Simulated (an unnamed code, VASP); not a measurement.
One calculation of InSb, two programs

Contents of POSCAR:

```
InSb
1.0
    0.0000000000      3.2467178874      3.3113180160
    3.2467178874      0.0000000000      3.3113180160
    3.2467178874      3.2467178874      0.0000000000
In Sb
1 1
Direct
    0.0000000000      0.0000000000      0.0000000000
    0.2500000000      0.2500000000      0.2500000000
```

INCAR.step1

```
SYSTEM = InSb
PREC = Accurate ; ENCUT = 520
ISMEAR = -1 ; SIGMA = 0.02
LREAL = .False. ; LASPH = .True.
NELM = 150 ; MAGMOM = 0 0 0 0 0 0
LSORBIT = .True. ; GGA_COMPAT = .False.
NBANDS = 30 ; GGA = PE
ALGO = Normal ; EDIFF = 1E-4
LWAVE = .True. ; LCHARG = .False.
```

The input INCAR.step2:

```
SYSTEM = InSb
PREC = Accurate ; ENCUT = 520
EDIFF = 1E-6 ; ISMEAR = -1
SIGMA = 0.02 ; LREAL = .False.
LASPH = .True. ; NELM = 150
ALGO = Normal ; ISIF = 2
LWAVE = .False. ; LCHARG = .False.
MAGMOM = 0 0 0 0 0 0 ; LORBIT = 11
LSORBIT = .True. ; GGA_COMPAT = .False.
LORBMOM = .True. ; METAGGA = R2SCAN
LMIXTAU = .True. ; NBANDS = 30
ISTART = 1
```

The input KPOINTS:

```
regular mesh
0
Gamma
  6 6 6
  0 0 0
```

Input for the unnamed code:

```yaml
crystal:
  lattice:
    - [0.0, 3.2467178874, 3.311318016]
    - [3.2467178874, 0.0, 3.311318016]
    - [3.2467178874, 3.2467178874, 0.0]
  atoms:
    - { symbol: In, position: [0.0, 0.0, 0.0] }
    - { symbol: Sb, position: [0.25, 0.25, 0.25] }
kpoints:
  mp_grid: { grid: [6, 6, 6] }
  band_path:
    path:
      - [0.0, 0.0, 0.0]
      - [-0.5, -0.5, 0.0]
      - [-0.375, -0.375, 0.25]
      - [-0.375, 0.0, 0.375]
      - [0.0, 0.0, 0.5]
      - [-0.5, -0.25, 0.25]
      - [-0.012695, -0.012695, 0.0]
    npoints: 1
hamiltonian:
  xc: r2scan
scf:
  occupations: { method: fermi_dirac, width: 0.02 }
  n_extra_bands: 8
magnetization:
  noncollinear: true
  spin_orbit: true
output:
  forces: true
  stress: true
  eigenvalues: true
  write_density: true
  write_potential: true
  elf: true
  volumetric_format: npy
```

Change from the starting cell: epitaxial_xy strain -1.0%.

Alike in both runs: task single point; functional r2SCAN; k mesh 6 × 6 × 6; occupations fermi-dirac, width 0.02 eV; non-collinear spin, spin-orbit coupling.

```csv
,VASP,unnamed code
version,VASP 6.6.1,unnamed code
potentials or method,"VASP PAW PBE potentials, release 64 (In_d, Sb)","plane waves, PAW"
plane-wave cutoff (eV),520,500
valence electrons in the cell,18,28
```

```tsv
	VASP	unnamed code	unnamed code less VASP
pressure (GPa)	0.5	0.5	-0.03
traceless stress, the component that is largest in VASP (GPa)	-0.39	-0.39	-0.001
```

VASP's potentials were made for PBE, not for r2SCAN. VASP's potentials hold 18 valence electrons a cell and the unnamed code's 28, so a difference there can come from the potentials and not from the codes.

Run times:

- unnamed code: 3.9 s of wall time on 1 NVIDIA H100 GPU, with 2 threads of an AMD EPYC 7R13 (Zen 3).

Each time is that of a single run on a shared host, so it is rough. A run may also have computed things that aren't shown. The unnamed code was a development build.
